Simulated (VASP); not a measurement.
Set up this calculation in VASP 6.6.1, as the native input.

```
Task                   : single point
Functional             : LDA
Potentials or basis    : VASP PAW LDA potentials, release 64 (Zn, Ag)
Cutoff                 : 500 eV
k mesh                 : 8 × 8 × 4
Occupations            : gaussian, width 0.1 eV
Spin                   : no spin polarisation
Dipole correction      : no
Further INCAR settings : ALGO = Normal; EDIFF = 1e-06; NBANDS = 18
```

The structure of ZnAg lies in POSCAR:

```
ZnAg
1.0
    1.5508322200     -2.2996816600      0.0000000000
    1.5508322200      2.2996816600      0.0000000000
    0.0000000000      0.0000000000      4.4291616400
Zn Ag
1 1
Direct
    0.5000000000      0.5000000000      0.5000000000
    0.0000000000      0.0000000000      0.0000000000
```

These files were run (other wordings do the same):

INCAR

```
PREC = Accurate ; ENCUT = 500
EDIFF = 1E-6 ; ISMEAR = 0
SIGMA = 0.1 ; LREAL = F
LASPH = T ; NELM = 120
ALGO = Normal ; ISIF = 2
LWAVE = F ; LCHARG = T
LELF = T ; LVHAR = T
NBANDS = 18 ; GGA_COMPAT = F
```

KPOINTS

```
regular mesh
0
Gamma
  8 8 4
```

Potentials or basis: VASP PAW LDA potentials, release 64 (Zn, Ag).

Launch:

```sh
$ cat potpaw_LDA.64/Zn/POTCAR potpaw_LDA.64/Ag/POTCAR > POTCAR
$ mpirun -np 1 vasp_std > vasp.out
```

It gave:

```
Pressure               : -6.6 GPa
Band gap on the k mesh : zero (an odd number of electrons rules out a gap without spin polarisation)
```

Caveat: the cell stands under tension.

It used 25 s of CPU time on 1 thread of Intel Xeon 8481C, on a shared host.
